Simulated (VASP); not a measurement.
# PH2Br (P-4m2) in VASP: single point with PBE+D3(BJ)

Aim: the single point of PH2Br with PBE+D3(BJ).

Everything below comes from runs of VASP 6.6.1. Logs are shortened: lines on timing, memory, paths and dates and some standing lists are left out, and cuts for length are marked.

## Step 1: The cell of the first run

The structure is tetragonal, space group P-4m2 (No. 115). Conventional cell: a = 3.319 Å, b = 3.319 Å, c = 4.453 Å, α = 90.00°, β = 90.00°, γ = 90.00°. H (site symmetry 2mm) has 2 P at 1.66 Å within 2.2 Å. P (site symmetry -4m2) has 4 H at 1.66 Å within 2.2 Å. Within 3.6 Å of Br (site symmetry -4m2) lie 8 H at 2.74 to 2.81 Å and 8 P at 3.23 Å and 4 Br at 3.32 Å.

The cell was generated, and may not be a known phase.

## Step 2: Single point, PBE+D3(BJ)

Contents of INCAR:

```
SYSTEM = PH2Br
  ALGO = Normal
  EDIFF = 1E-6
  ENCUT = 500
  GGA = PE
  GGA_COMPAT = .False.
  ISIF = 2
  ISMEAR = 0
  IVDW = 12
  LASPH = .True.
  LCHARG = .False.
  LREAL = .False.
  LWAVE = .False.
  NBANDS = 15
  NELM = 120
  PREC = Accurate
  SIGMA = 0.1
```

Contents of KPOINTS:

```
k-points
0
Gamma
  6 6 4
  0 0 0
```

Contents of POSCAR:

```
PH2Br
1.0
    3.3187178400      0.0000000000      0.0000000000
    0.0000000000      3.3187178400      0.0000000000
    0.0000000000      0.0000000000      4.4531137279
H P Br
2 1 1
Direct
    0.5000000000      0.0000000000      0.5094732580
    0.0000000000      0.5000000000      0.4905267420
    0.5000000000      0.5000000000      0.5000000000
    0.0000000000      0.0000000000      0.0000000000
```

Potentials or basis: VASP PAW PBE potentials, release 64 (H, P, Br).

Run with:

```console
> cat potpaw_PBE.64/H/POTCAR potpaw_PBE.64/P/POTCAR potpaw_PBE.64/Br/POTCAR > POTCAR
> mpirun -np 1 vasp_std > vasp.out
```

OUTCAR:

```text
SYSTEM = PH2Br
   EDIFF = 1E-6
   ENCUT = 500
   GGA = PE
   ISIF = 2
   ISMEAR = 0
   IVDW = 12
   LASPH = .True.
   LREAL = .False.
   NELM = 120
   PREC = Accurate
 IVDW          = 12

 ion  position               nearest neighbor table
   1  0.500  0.000  0.509-   3 1.66   3 1.66
   2  0.000  0.500  0.491-   3 1.66   3 1.66
   3  0.500  0.500  0.500-   1 1.66   2 1.66   1 1.66   2 1.66
   4  0.000  0.000  0.000-

  LATTYP: Found a simple tetragonal cell.
 ALAT       =     3.3187178400
 C/A-ratio  =     1.3418175159

  Lattice vectors:

 A1 = (   3.3187178400,   0.0000000000,   0.0000000000)
 A2 = (   0.0000000000,   3.3187178400,   0.0000000000)
 A3 = (   0.0000000000,   0.0000000000,   4.4531137279)

Analysis of symmetry for initial positions (statically):
=====================================================================
 Subroutine PRICEL returns:
 Original cell was already a primitive cell.

 Routine SETGRP: Setting up the symmetry group for a
 simple tetragonal supercell.

 Subroutine GETGRP returns: Found  8 space group operations
 (whereof  8 operations were pure point group operations)
 out of a pool of 16 trial point group operations.

The static configuration has the point symmetry D_2d.

Analysis of symmetry for dynamics (positions and initial velocities):
=====================================================================
 Subroutine PRICEL returns:
 Original cell was already a primitive cell.

 Routine SETGRP: Setting up the symmetry group for a
 simple tetragonal supercell.

 Subroutine GETGRP returns: Found  8 space group operations
 (whereof  8 operations were pure point group operations)
 out of a pool of 16 trial point group operations.

The dynamic configuration has the point symmetry D_2d.

 Subroutine INISYM returns: Found  8 space group operations
 (whereof  8 operations are pure point group operations),
 and found     1 'primitive' translations

----------------------------------------------------------------------------------------

                                     Primitive cell

  volume of cell :      49.0461

  direct lattice vectors                    reciprocal lattice vectors
     3.318717840  0.000000000  0.000000000     0.301321187  0.000000000  0.000000000
     0.000000000  3.318717840  0.000000000     0.000000000  0.301321187  0.000000000
     0.000000000  0.000000000  4.453113728     0.000000000  0.000000000  0.224561972

  length of vectors
     3.318717840  3.318717840  4.453113728     0.301321187  0.301321187  0.224561972

  position of ions in fractional coordinates (direct lattice)
     0.500000000  0.000000000  0.509473258
     0.000000000  0.500000000  0.490526742
     0.500000000  0.500000000  0.500000000
     0.000000000  0.000000000  0.000000000

  ion indices of the primitive-cell ions
   primitive index   ion index
                 1           1
                 2           2
                 3           3
                 4           4

----------------------------------------------------------------------------------------

 KPOINTS: k-points

Automatic generation of k-mesh.
 Grid dimensions read from file:
 generate k-points for:    6    6    4

 Generating k-lattice:

  Cartesian coordinates                     Fractional coordinates (reciprocal lattice)
     0.050220198  0.000000000  0.000000000     0.166666667  0.000000000  0.000000000
     0.000000000  0.050220198  0.000000000     0.000000000  0.166666667  0.000000000
     0.000000000  0.000000000  0.056140493     0.000000000  0.000000000  0.250000000

  Length of vectors
     0.050220198  0.050220198  0.056140493

  Shift w.r.t. Gamma in fractional coordinates (k-lattice)
     0.000000000  0.000000000  0.000000000

 Subroutine IBZKPT returns following result:
 ===========================================

 Found     30 irreducible k-points:

 Following reciprocal coordinates:
            Coordinates               Weight
  0.000000  0.000000  0.000000      1.000000
  0.166667  0.000000  0.000000      4.000000
  0.333333  0.000000  0.000000      4.000000
  0.500000  0.000000  0.000000      2.000000
  0.166667  0.166667  0.000000      4.000000
  0.333333  0.166667  0.000000      8.000000
[... 16 lines left out ...]
  0.333333  0.000000  0.500000      4.000000
  0.500000  0.000000  0.500000      2.000000
 [... further k-points ...]
   k-points           NKPTS =     30   k-points in BZ     NKDIM =     30   number of bands    NBANDS=     15
   number of dos      NEDOS =    301   number of ions     NIONS =      4
   total plane-waves  NPLWV =  18432
   dimension x,y,z NGX =    24 NGY =   24 NGZ =   32
   dimension x,y,z NGXF=    48 NGYF=   48 NGZF=   64
   ions per type =               2   1   1
   NGX,Y,Z   is equivalent  to a cutoff of  12.02, 12.02, 11.95 a.u.
   NGXF,Y,Z  is equivalent  to a cutoff of  24.04, 24.04, 23.89 a.u.
 SYSTEM =  PH2Br
   PREC   = accura    normal or accurate (medium, high low for compatibility)
   ISTART =      0    job   : 0-new  1-cont  2-samecut
   ICHARG =      2    charge: 1-file 2-atom 10-const
   ISPIN  =      1    spin polarized calculation?
   LNONCOLLINEAR =      F non collinear calculations
   LSORBIT =      F    spin-orbit coupling
   LASPH  =      T    aspherical Exc in radial PAW
   ENCUT  =  500.0 eV  36.75 Ry    6.06 a.u.   6.05  6.05  8.12*2*pi/ulx,y,z
   NELM   =    120;   NELMIN=  2; NELMDL= -5     # of ELM steps
   EDIFF  = 0.1E-05   stopping-criterion for ELM
   LREAL  =      F    real-space projection
   EDIFFG = 0.1E-04   stopping-criterion for IOM
   NSW    =      0    number of steps for IOM
   IBRION =     -1    ionic relax: 0-MD 1-quasi-New 2-CG
   NFREE  =      0    steps in history (QN), initial steepest desc. (CG)
   ISIF   =      2    stress and relaxation
   ISYM   =      2    0-nonsym 1-usesym 2-fastsym
   POTIM  = 0.5000    time-step for ionic-motion
   TEBEG  =    0.0;   TEEND  =   0.0 temperature during run
   PSTRESS=    0.0 pullay stress
   NELECT =      14.0000    total number of electrons
   NUPDOWN=      -1.0000    fix difference up-down
   EMIN   =  10.00;   EMAX   =-10.00  energy-range for DOS
   EFERMI =   0.00;   METHOD = LEGACY
   ISMEAR =     0;   SIGMA  =   0.10  broadening in eV -4-tet -1-fermi 0-gaus
   EFERMI_NEDOS =   21; number of points for ismear=-14 and -15
   IALGO  =     38    algorithm
   IMIX   =      4    mixing-type and parameters
     AMIX     =   0.40;   BMIX     =  1.00
     AMIX_MAG =   1.60;   BMIX_MAG =  1.00
  volume/ion in A,a.u.               =      12.26        82.74
  Fermi-wavevector in a.u.,A,eV,Ry     =   1.077910  2.036955 15.808487  1.161891
  Thomas-Fermi vector in A             =   2.213835
   LORBIT       =      0    0 simple, 1 ext, 2 COOP (PROOUT), +10 PAW based schemes
   GGA     = PE    functional components
   LHFCALC =     F    Hartree Fock is set to
   AEXX    =    0.0000 exact exchange contribution
   IVDW    =    12    specifies the selected vdW correction
   LEPSILON=     F    determine dielectric tensor
   LRPA    =     F    only Hartree local field effects (RPA)
 non-spin polarized calculation
 Gauss-broadening in eV      SIGMA  =   0.10
  energy-cutoff  :      500.00
  volume of cell :       49.05
 maximum number of plane-waves:      1264
   NGX = 13   NGY = 13   NGZ = 17

 number of electron      14.0000008 magnetization

 Free energy of the ion-electron system (eV)
  ---------------------------------------------------
  ext. energy  EPLUGINS =         0.00000000
  ---------------------------------------------------
  free energy    TOTEN  =       -11.75125180 eV

  energy without entropy =      -11.74355185  energy(sigma->0) =      -11.74740182

 E-fermi :   4.0428     XC(G=0):  -9.9486

 val. band max:        4.0270923668   @ k =   0.3333   0.1667   0.0000
 cond. band min:       4.0616509978   @ k =   0.5000   0.5000   0.0000
 fundamental gap:      0.0345586309
 Fermi energy:         4.0428258854

 k-point     1 :       0.0000    0.0000    0.0000
  band No.  band energies     occupation
      1     -11.6122      2.00000
      2      -8.0717      2.00000
      3      -0.6319      2.00000
      4       1.4576      2.00000
      5       2.3607      2.00000
      6       2.3607      2.00000
      7       5.2116      0.00000
      8       5.2116      0.00000
      9       5.8496      0.00000
     10       6.6069      0.00000
     11      12.2144      0.00000
     12      13.6467      0.00000
     13      14.5650      0.00000
     14      14.5650      0.00000
     15      16.5975      0.00000

 k-point     2 :       0.1667    0.0000    0.0000
  band No.  band energies     occupation
      1     -11.3855      2.00000
      2      -7.9525      2.00000
      3      -0.6891      2.00000
      4      -0.2779      2.00000
      5       2.5838      2.00000
      6       2.7347      2.00000
      7       4.6200      0.00000
      8       5.1519      0.00000
      9       5.3320      0.00000
     10       8.5530      0.00000
     11      13.0366      0.00000
     12      13.6971      0.00000
     13      14.7264      0.00000
     14      14.8918      0.00000
     15      15.7467      0.00000
[... 365 lines left out ...]
      3      -3.1239      2.00000
      4      -0.5617      2.00000
      5       2.7169      2.00000
      6       3.6925      2.00000
      7       4.3525      0.00001
      8       5.0073      0.00000
      9       5.3031      0.00000
     10      11.3231      0.00000
     11      13.2795      0.00000
     12      13.3172      0.00000
     13      14.3117      0.00000
     14      14.4739      0.00000
     15      14.7179      0.00000

 k-point    24 :       0.5000    0.0000    0.5000
  band No.  band energies     occupation
      1     -10.2939      2.00000
      2      -7.5096      2.00000
      3      -4.4517      2.00000
      4      -1.2657      2.00000
      5       3.0340      2.00000
      6       3.8417      1.99555
      7       4.5754      0.00000
      8       5.1873      0.00000
      9       5.5428      0.00000
     10      10.4182      0.00000
     11      12.4784      0.00000
     12      13.6437      0.00000
     13      14.0944      0.00000
     14      15.1955      0.00000
     15      15.8366      0.00000

 [... further k-points ...]

------------------------ aborting loop because EDIFF is reached ----------------------------------------

 Edisp (eV)   -0.82442

 E8    (eV) :    -0.2927

  FORCE on cell =-STRESS in cart. coord.  units (eV):
  Direction    XX          YY          ZZ          XY          YZ          ZX
  --------------------------------------------------------------------------------------
  -------------------------------------------------------------------------------------
  Total      -0.08720    -0.08720    -0.00759     0.00000     0.00000     0.00000
  in kB      -2.84844    -2.84844    -0.24800     0.00000     0.00000     0.00000
  external pressure =       -1.98 kB  Pullay stress =        0.00 kB

 VOLUME and BASIS-vectors are now :
 -----------------------------------------------------------------------------
  energy-cutoff  :      500.00
  volume of cell :       49.05
      direct lattice vectors                 reciprocal lattice vectors
     3.318717840  0.000000000  0.000000000     0.301321187  0.000000000  0.000000000
     0.000000000  3.318717840  0.000000000     0.000000000  0.301321187  0.000000000
     0.000000000  0.000000000  4.453113728     0.000000000  0.000000000  0.224561972

 POSITION                                       TOTAL-FORCE (eV/Angst)
 -----------------------------------------------------------------------------------
      1.65936      0.00000      2.26874        -0.000000      0.000000     -0.007143
      0.00000      1.65936      2.18437         0.000000      0.000000      0.007143
      1.65936      1.65936      2.22656         0.000000     -0.000000      0.000000
      0.00000      0.00000      0.00000         0.000000      0.000000      0.000000
 -----------------------------------------------------------------------------------
    total drift:                               -0.000000      0.000000     -0.000000

  FREE ENERGIE OF THE ION-ELECTRON SYSTEM (eV)
  ---------------------------------------------------
  free  energy   TOTEN  =       -12.5756737715 eV

  energy  without entropy=      -12.5679738213  energy(sigma->0) =      -12.57182380
```

Wall time 14 s (1 thread of Intel Xeon (Emerald Rapids), shared host); peak memory 0.17 GiB.

What came out:

| Item | Value |
| --- | --- |
| Free energy | -12.5757 eV |
| Pressure | -0.2 GPa |
| Largest force | 0.007 eV/Å |
| Band gap on the k mesh | zero (bands 7 and 8 overlap by 2.27 eV) |
| Dispersion energy per atom | -0.206 eV |

Forces in eV/Å, atoms in the order of the input:
```
H    0.000  0.000 -0.007
H    0.000  0.000  0.007
P    0.000  0.000  0.000
Br   0.000  0.000  0.000
```

The gap in the log of VASP goes by the Fermi energy; the results here count the filled bands.